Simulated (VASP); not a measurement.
# ZrH2 (P1) in VASP: notebook

The runs below take ZrH2 through single point, with PBEsol.

Everything below comes from runs of VASP 6.6.1. Logs are shortened: lines on timing, memory, paths and dates and some standing lists are left out, and cuts for length are marked.

**1. The cell of the first run**

The typed cell holds 3 atoms: a = 3.404 Å, b = 3.341 Å, c = 3.374 Å, α = 60.13°, β = 60.53°, γ = 59.06°.

**2. Single point, PBEsol**

INCAR reads:

```
PREC     = Accurate       # precision mode
ENCUT    = 520            # plane-wave cutoff, eV
EDIFF    = 1E-7           # SCF threshold, eV
ISMEAR   = 1              # smearing method
SIGMA    = 0.1            # smearing width, eV
LREAL    = False          # projectors in reciprocal space
LASPH    = True           # aspherical terms in the spheres
NELM     = 60             # most SCF steps
ALGO     = Normal         # electronic algorithm
ISIF     = 2              # what is computed and relaxed
LWAVE    = False          # write WAVECAR
LCHARG   = False          # write CHGCAR
GGA      = PS             # functional
NBANDS   = 14             # bands
```

KPOINTS reads:

```
regular mesh
0
Gamma
  7 7 7
```

POSCAR reads:

```
ZrH2
1.0
   -0.0091000000      2.3863200000      2.4276100000
    2.3379500000      0.0316300000      2.3868800000
    2.3822100000      2.3898500000     -0.0126300000
Zr H
1 2
Direct
    0.0111300000      0.9968200000      0.9853300000
    0.7571800000      0.7451600000      0.7542700000
    0.2512000000      0.2591500000      0.2347700000
```

Potentials or basis: VASP PAW PBE potentials, release 64 (Zr_sv, H).

Started as:

```console
$ cat potpaw_PBE.64/Zr_sv/POTCAR potpaw_PBE.64/H/POTCAR > POTCAR
$ mpirun -np 1 vasp_std > vasp.out
```

OUTCAR:

```text
PREC = Accurate
   ENCUT = 520
   EDIFF = 1E-7
   ISMEAR = 1
   LREAL = False
   LASPH = True
   NELM = 60
   ISIF = 2
   GGA = PS

 ion  position               nearest neighbor table
   1  0.011  0.997  0.985-   3 2.00   2 2.03   2 2.03   2 2.07   3 2.07   3 2.08   3 2.10   2 2.13

   2  0.757  0.745  0.754-   1 2.03   1 2.03   1 2.07   1 2.13
   3  0.251  0.259  0.235-   1 2.00   1 2.07   1 2.08   1 2.10

  LATTYP: Found a triclinic cell.
 ALAT       =     3.4040999199
 B/A-ratio  =     0.9767298805
 C/A-ratio  =     0.9912705346
 COS(alpha) =     0.0031797923
 COS(beta)  =     0.4919244246
 COS(gamma) =     0.5070820421

  Lattice vectors:

 A1 = (   0.0091000000,  -2.3863200000,  -2.4276100000)
 A2 = (   2.3470500000,  -2.3546900000,  -0.0407300000)
 A3 = (  -2.3822100000,  -2.3898500000,   0.0126300000)

Analysis of symmetry for initial positions (statically):
=====================================================================
 Subroutine PRICEL returns:
 Original cell was already a primitive cell.

 Routine SETGRP: Setting up the symmetry group for a
 triclinic supercell.

 Subroutine GETGRP returns: Found  1 space group operations
 (whereof  1 operations were pure point group operations)
 out of a pool of  2 trial point group operations.

The static configuration has the point symmetry C_1 .

Analysis of symmetry for dynamics (positions and initial velocities):
=====================================================================
 Subroutine PRICEL returns:
 Original cell was already a primitive cell.

 Routine SETGRP: Setting up the symmetry group for a
 triclinic supercell.

 Subroutine GETGRP returns: Found  1 space group operations
 (whereof  1 operations were pure point group operations)
 out of a pool of  2 trial point group operations.

The dynamic configuration has the point symmetry C_1 .

 Subroutine INISYM returns: Found  1 space group operations
 (whereof  1 operations are pure point group operations),
 and found     1 'primitive' translations

----------------------------------------------------------------------------------------

                                     Primitive cell

  volume of cell :      27.0721

  direct lattice vectors                    reciprocal lattice vectors
    -0.009100000  2.386320000  2.427610000    -0.210721930  0.211124302  0.203604486
     2.337950000  0.031630000  2.386880000     0.215416000 -0.213613366  0.210787619
     2.382210000  2.389850000 -0.012630000     0.207559616  0.210451052 -0.206093549

  length of vectors
     3.404099920  3.341288194  3.374383947     0.361153692  0.369413242  0.360340381

  position of ions in fractional coordinates (direct lattice)
     0.011130000  0.996820000  0.985330000
     0.757180000  0.745160000  0.754270000
     0.251200000  0.259150000  0.234770000

  ion indices of the primitive-cell ions
   primitive index   ion index
                 1           1
                 2           2
                 3           3

----------------------------------------------------------------------------------------

 KPOINTS: regular mesh

Automatic generation of k-mesh.
 Grid dimensions read from file:
 generate k-points for:    7    7    7

 Generating k-lattice:

  Cartesian coordinates                     Fractional coordinates (reciprocal lattice)
    -0.030103133  0.030160615  0.029086355     0.142857143  0.000000000 -0.000000000
     0.030773714 -0.030516195  0.030112517     0.000000000  0.142857143 -0.000000000
     0.029651374  0.030064436 -0.029441936     0.000000000  0.000000000  0.142857143

  Length of vectors
     0.051593385  0.052773320  0.051477197

  Shift w.r.t. Gamma in fractional coordinates (k-lattice)
     0.000000000  0.000000000  0.000000000

 Subroutine IBZKPT returns following result:
 ===========================================

 Found    172 irreducible k-points:

 Following reciprocal coordinates:
            Coordinates               Weight
  0.000000  0.000000  0.000000      1.000000
  0.142857 -0.000000 -0.000000      2.000000
  0.285714 -0.000000  0.000000      2.000000
  0.428571 -0.000000  0.000000      2.000000
  0.000000  0.142857 -0.000000      2.000000
  0.142857  0.142857 -0.000000      2.000000
[... 16 lines left out ...]
 -0.428571  0.428571  0.000000      2.000000
 -0.285714  0.428571  0.000000      2.000000
 [... further k-points ...]
   k-points           NKPTS =    172   k-points in BZ     NKDIM =    172   number of bands    NBANDS=     14
   number of dos      NEDOS =    301   number of ions     NIONS =      3
   total plane-waves  NPLWV =  21952
   dimension x,y,z NGX =    28 NGY =   28 NGZ =   28
   dimension x,y,z NGXF=    56 NGYF=   56 NGZF=   56
   ions per type =               1   2
   NGX,Y,Z   is equivalent  to a cutoff of  13.67, 13.93, 13.79 a.u.
   NGXF,Y,Z  is equivalent  to a cutoff of  27.35, 27.86, 27.59 a.u.
 SYSTEM =  unknown system
   PREC   = accura    normal or accurate (medium, high low for compatibility)
   ISTART =      0    job   : 0-new  1-cont  2-samecut
   ICHARG =      2    charge: 1-file 2-atom 10-const
   ISPIN  =      1    spin polarized calculation?
   LNONCOLLINEAR =      F non collinear calculations
   LSORBIT =      F    spin-orbit coupling
   LASPH  =      T    aspherical Exc in radial PAW
   ENCUT  =  520.0 eV  38.22 Ry    6.18 a.u.   6.33  6.21  6.27*2*pi/ulx,y,z
   NELM   =     60;   NELMIN=  2; NELMDL= -5     # of ELM steps
   EDIFF  = 0.1E-06   stopping-criterion for ELM
   LREAL  =      F    real-space projection
   EDIFFG = 0.1E-05   stopping-criterion for IOM
   NSW    =      0    number of steps for IOM
   IBRION =     -1    ionic relax: 0-MD 1-quasi-New 2-CG
   NFREE  =      0    steps in history (QN), initial steepest desc. (CG)
   ISIF   =      2    stress and relaxation
   ISYM   =      2    0-nonsym 1-usesym 2-fastsym
   POTIM  = 0.5000    time-step for ionic-motion
   TEBEG  =    0.0;   TEEND  =   0.0 temperature during run
   PSTRESS=    0.0 pullay stress
   NELECT =      14.0000    total number of electrons
   NUPDOWN=      -1.0000    fix difference up-down
   EMIN   =  10.00;   EMAX   =-10.00  energy-range for DOS
   EFERMI =   0.00;   METHOD = LEGACY
   ISMEAR =     1;   SIGMA  =   0.10  broadening in eV -4-tet -1-fermi 0-gaus
   EFERMI_NEDOS =   21; number of points for ismear=-14 and -15
   IALGO  =     38    algorithm
   IMIX   =      4    mixing-type and parameters
     AMIX     =   0.40;   BMIX     =  1.00
     AMIX_MAG =   1.60;   BMIX_MAG =  1.00
  volume/ion in A,a.u.               =       9.02        60.90
  Fermi-wavevector in a.u.,A,eV,Ry     =   1.314045  2.483185 23.493370  1.726714
  Thomas-Fermi vector in A             =   2.444325
   LORBIT       =      0    0 simple, 1 ext, 2 COOP (PROOUT), +10 PAW based schemes
   GGA     = PS    functional components
   LHFCALC =     F    Hartree Fock is set to
   AEXX    =    0.0000 exact exchange contribution
   IVDW    =     0    specifies the selected vdW correction
   LEPSILON=     F    determine dielectric tensor
   LRPA    =     F    only Hartree local field effects (RPA)
 non-spin polarized calculation
 Methfessel and Paxton  Order N= 1 SIGMA  =   0.10
  energy-cutoff  :      520.00
  volume of cell :       27.07
 maximum number of plane-waves:       741
 NGX is ok and might be reduce to    28
   NGX = 13   NGY = 13   NGZ = 13

 number of electron      14.0000000 magnetization

 Free energy of the ion-electron system (eV)
  ---------------------------------------------------
  ext. energy  EPLUGINS =         0.00000000
  ---------------------------------------------------
  free energy    TOTEN  =       -17.56304436 eV

  energy without entropy =      -17.56290000  energy(sigma->0) =      -17.56299624

 E-fermi :   8.5899     XC(G=0): -11.4140

 val. band max:        8.5890764576   @ k =   0.1429  -0.0000  -0.0000
 cond. band min:       8.5956582065   @ k =   0.0000  -0.1429   0.1429
 fundamental gap:      0.0065817490
 Fermi energy:         8.5899024652

 k-point     1 :       0.0000    0.0000    0.0000
  band No.  band energies     occupation
      1     -40.4942      2.00000
      2     -18.2782      2.00000
      3     -18.2601      2.00000
      4     -18.2313      2.00000
      5      -1.1236      2.00000
      6       7.2629      2.00000
      7       8.1166      2.00000
      8       8.2376      2.00001
      9       8.4600      2.06940
     10      10.8159      0.00000
     11      11.0672      0.00000
     12      19.6892      0.00000
     13      20.5921      0.00000
     14      20.9939      0.00000

 k-point     2 :       0.1429   -0.0000   -0.0000
  band No.  band energies     occupation
      1     -40.4782      2.00000
      2     -18.4105      2.00000
      3     -18.2754      2.00000
      4     -18.2594      2.00000
      5      -0.6318      2.00000
      6       5.3560      2.00000
      7       8.4066      2.02639
      8       8.5891      1.01398
      9      10.5877     -0.00000
     10      10.8339      0.00000
     11      10.8730      0.00000
     12      17.5296      0.00000
     13      21.9163      0.00000
     14      22.1444      0.00000

 k-point     3 :       0.2857   -0.0000    0.0000
  band No.  band energies     occupation
      1     -40.4422      2.00000
      2     -18.7181      2.00000
      3     -18.3076      2.00000
      4     -18.3004      2.00000
      5       0.4437      2.00000
      6       4.0491      2.00000
      7       8.5568      1.52750
      8       8.7358     -0.05890
      9      11.0248      0.00000
     10      11.0678      0.00000
     11      13.1242      0.00000
     12      16.5291      0.00000
     13      19.8627      0.00000
     14      23.2558      0.00000

 k-point     4 :       0.4286   -0.0000    0.0000
  band No.  band energies     occupation
      1     -40.4131      2.00000
      2     -18.9541      2.00000
      3     -18.3381      2.00000
      4     -18.3268      2.00000
      5       1.0151      2.00000
      6       4.0629      2.00000
      7       8.3499      2.00357
      8       8.5218      1.90634
      9      11.9708      0.00000
     10      12.1977      0.00000
     11      13.3064      0.00000
     12      15.6416      0.00000
     13      19.8437      0.00000
     14      20.6195      0.00000

 k-point     5 :       0.0000    0.1429   -0.0000
  band No.  band energies     occupation
      1     -40.4760      2.00000
      2     -18.3886      2.00000
      3     -18.2974      2.00000
      4     -18.2784      2.00000
      5      -0.5842      2.00000
      6       5.2982      2.00000
      7       8.3851      2.01364
      8       8.4948      2.03851
      9      10.5731     -0.00000
     10      10.7795      0.00000
     11      11.1303      0.00000
[... 276 lines left out ...]
 k-point    22 :       0.4286    0.4286    0.0000
  band No.  band energies     occupation
      1     -40.3863      2.00000
      2     -18.9576      2.00000
      3     -18.4831      2.00000
      4     -18.4506      2.00000
      5       2.1546      2.00000
      6       3.3869      2.00000
      7       5.6495      2.00000
      8      11.9774      0.00000
      9      12.0198      0.00000
     10      12.4802      0.00000
     11      16.1338      0.00000
     12      16.4363      0.00000
     13      17.2609      0.00000
     14      18.2838      0.00000

 k-point    23 :      -0.4286    0.4286    0.0000
  band No.  band energies     occupation
      1     -40.3797      2.00000
      2     -18.9438      2.00000
      3     -18.5382      2.00000
      4     -18.4764      2.00000
      5       2.2145      2.00000
      6       3.7446      2.00000
      7       5.4495      2.00000
      8      11.6290      0.00000
      9      12.3653      0.00000
     10      13.1091      0.00000
     11      14.2990      0.00000
     12      16.6418      0.00000
     13      17.2763      0.00000
     14      19.0613      0.00000

 k-point    24 :      -0.2857    0.4286    0.0000
  band No.  band energies     occupation
      1     -40.3822      2.00000
      2     -18.8768      2.00000
      3     -18.6249      2.00000
      4     -18.4267      2.00000
      5       2.2678      2.00000
      6       3.4087      2.00000
      7       6.4478      2.00000
      8      10.0350     -0.00000
      9      12.1054      0.00000
     10      12.9195      0.00000
     11      14.4565      0.00000
     12      17.1254      0.00000
     13      17.6884      0.00000
     14      18.9411      0.00000

 [... further k-points ...]
[... 5 lines left out ...]
  --------------------------------------------------------------------------------------
  -------------------------------------------------------------------------------------
  Total       -0.0574356     -0.0433472      0.1035418     -0.1021744     -0.0369542      0.3358589
  in kB       -3.3991464     -2.5653683      6.1277983     -6.0468714     -2.1870193     19.8767584
  external PRESSURE =       0.0544279 kB  Pullay stress =       0.0000000 kB

 VOLUME and BASIS-vectors are now :
 -----------------------------------------------------------------------------
  energy-cutoff  :      520.00
  volume of cell :       27.07
      direct lattice vectors                 reciprocal lattice vectors
    -0.009100000  2.386320000  2.427610000    -0.210721930  0.211124302  0.203604486
     2.337950000  0.031630000  2.386880000     0.215416000 -0.213613366  0.210787619
     2.382210000  2.389850000 -0.012630000     0.207559616  0.210451052 -0.206093549

 POSITION                                       TOTAL-FORCE (eV/Angst)
 -----------------------------------------------------------------------------------
      4.67768      2.41288      2.39386         0.299351      0.014507      0.030791
      3.53209      3.63304      3.60722        -0.108310     -0.272238      0.108101
      1.16287      1.16871      1.22541        -0.191041      0.257731     -0.138892
 -----------------------------------------------------------------------------------
    total drift:                               -0.000003      0.000005     -0.000003

  FREE ENERGIE OF THE ION-ELECTRON SYSTEM (eV)
  ---------------------------------------------------
  free  energy   TOTEN  =       -17.5630443589 eV

  energy  without entropy=      -17.5628999965  energy(sigma->0) =      -17.56299624
```

Wall time 53 s (1 thread of Intel Xeon Platinum 8488C (Sapphire Rapids), shared host); peak memory 0.2 GiB.

What came out:

```yaml
Free_energy: -17.5630 eV
Pressure: 0.0 GPa
Largest_force: 0.350 eV/Å
Band_gap_on_the_k_mesh: zero (bands 7 and 8 overlap by 0.44 eV)
```

Forces on the atoms (eV/Å):
```
Zr   0.299  0.015  0.031
H   -0.108 -0.272  0.108
H   -0.191  0.258 -0.139
```

Stress tensor (GPa, compression positive):
```
-0.34 -0.60  1.99
-0.60 -0.26 -0.22
 1.99 -0.22  0.61
```

Caveat: the PAW data sets were made with another functional, which shifts forces and pressure a little.

(Part 1 of 2 ends here.)
